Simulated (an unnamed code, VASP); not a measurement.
# Two plane-wave programs on NaSc

```xyz
2
Lattice="3.4509 0.0000 0.0000 0.0000 3.4509 0.0000 0.0000 0.0000 3.4509" Properties=species:S:1:pos:R:3 pbc="T T T"
Na    0.0000    0.0000    0.0000
Sc    1.7254    1.7254    1.7254
```

Alike in both runs: task single point; functional PBE; k mesh 6 × 6 × 6; occupations gaussian, width 0.1 eV; no spin polarisation.

```csv
,VASP,unnamed code
version,VASP 6.6.1,unnamed code
potentials or method,"VASP PAW PBE potentials, release 64 (Na_pv, Sc_sv)","scalar-relativistic, plane waves, PAW"
plane-wave cutoff (eV),520,420
valence electrons in the cell,18,20
```

The unnamed code gave:

- gap on the k mesh at the Fermi level (eV): none
- pressure (GPa): 13.7

Task: Estimate VASP's values.

Result: gap on the k mesh at the Fermi level (eV): none; pressure (GPa): 13.8.

A gap of «none» marks a metal or a gap that the smearing closes. With one functional, cell and mesh, what is left measures potentials, basis and numerics. VASP's potentials hold 18 valence electrons a cell and the unnamed code's 20, so a difference there can come from the potentials and not from the codes.

How long it took:

- unnamed code: 0.86 s of wall time on 1 thread of an Arm Neoverse V1, started by `dft run input.yaml --threads 1 --pin off --max-ram 2560MiB --backend cpu --events-out ev --progress --plain --runs-dir out`.

Each run was timed once on a host shared with other jobs, which can slow it. A time includes anything else that the run computed. The unnamed code was a development build.
